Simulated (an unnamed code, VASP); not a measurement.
CuO: VASP beside the unnamed code

Contents of INCAR:

```
  PREC = Accurate
  ENCUT = 820
  EDIFF = 1E-6
  ISMEAR = -1
  SIGMA = 0.02
  LREAL = False
  LASPH = True
  NELM = 200
  ALGO = Normal
  ISIF = 2
  LWAVE = False
  LCHARG = False
  LMAXMIX = 4
  LDAU = True
  LDAUTYPE = 2
  LDAUL = 2 -1
  LDAUU = 4 0
  LDAUJ = 0 0
  LDAUPRINT = 1
  GGA = PE
  NBANDS = 33
  GGA_COMPAT = False
```

KPOINTS

```
Automatic mesh
0
Gamma
  7 7 4
```

The input POSCAR:

```
CuO
1.0
    2.3418500000     -1.7113000000      0.0000000000
    2.3418500000      1.7113000000      0.0000000000
   -0.8500300000      0.0000000000      5.0578700000
Cu O
2 2
Direct
    0.0000000000      0.5000000000      0.0000000000
    0.5000000000      0.0000000000      0.5000000000
    0.5816000000      0.4184000000      0.2500000000
    0.4184000000      0.5816000000      0.7500000000
```

Input for the unnamed code:

```yaml
crystal:
  lattice:
    - [2.34185, -1.7113, 0.0]
    - [2.34185, 1.7113, 0.0]
    - [-0.85003, 0.0, 5.05787]
  atoms:
    - { symbol: Cu, position: [0.0, 0.5, 0.0] }
    - { symbol: Cu, position: [0.5, 0.0, 0.5] }
    - { symbol: O, position: [0.5816, 0.4184, 0.25] }
    - { symbol: O, position: [0.4184, 0.5816, 0.75] }
hamiltonian:
  xc: pbe
  pseudopotentials: { kind: paw }
  hubbard: { sites: [{ species: Cu, l: d, u_eff: 4.0 }] }
basis:
  ecutwfc: 420
kpoints:
  mp_grid: { grid: [7, 7, 4] }
scf:
  occupations: { method: fermi_dirac, width: 0.02 }
  lower_state_search: "off"
output:
  forces: true
  stress: true
  write_density: true
  write_potential: true
  elf: true
  volumetric_format: npy
```

Alike in both runs: task single point; functional PBE; k mesh 7 × 7 × 4; occupations fermi-dirac, width 0.02 eV; no spin polarisation; Hubbard terms Cu d U = 4.0 eV.

```csv
,VASP,unnamed code
version,VASP 6.6.1,unnamed code
potentials or method,"VASP PAW PBE potentials, release 64 (Cu_sv_GW, O)","PAW, plane waves, scalar-relativistic"
plane-wave cutoff (eV),820,420
valence electrons in the cell,50,50
```

The unnamed code gave:

```
pressure (GPa)                                                : 7.6
traceless stress, the component that is largest in VASP (GPa) : -1.40
rms of the force components (eV/Å)                            : 0.083
```

Question: Which values does VASP return?

Answer: Pressure (GPa): 4.6; traceless stress, the component that is largest in VASP (GPa): -0.99; rms of the force components (eV/Å): 0.088.

The programs project onto different local orbitals, so the same U acts differently, and such runs can settle in different states. Atom by atom the forces differ by 0.005 eV/Å (rms over components). The unnamed code's warnings: filled band counts differ across k points.

How long it took:

- unnamed code: 2.4 s of wall time on 2 threads of an Intel Xeon 6975P-C (Granite Rapids), started by `dft run input.yaml --threads 2 --pin off --max-ram 5120MiB --backend cpu --events-out ev --progress --plain --runs-dir out`.

Each run was timed once on a host shared with other jobs, which can slow it. A run may also have computed things that aren't shown. The unnamed code was a development build. These times show the scale of the cost.
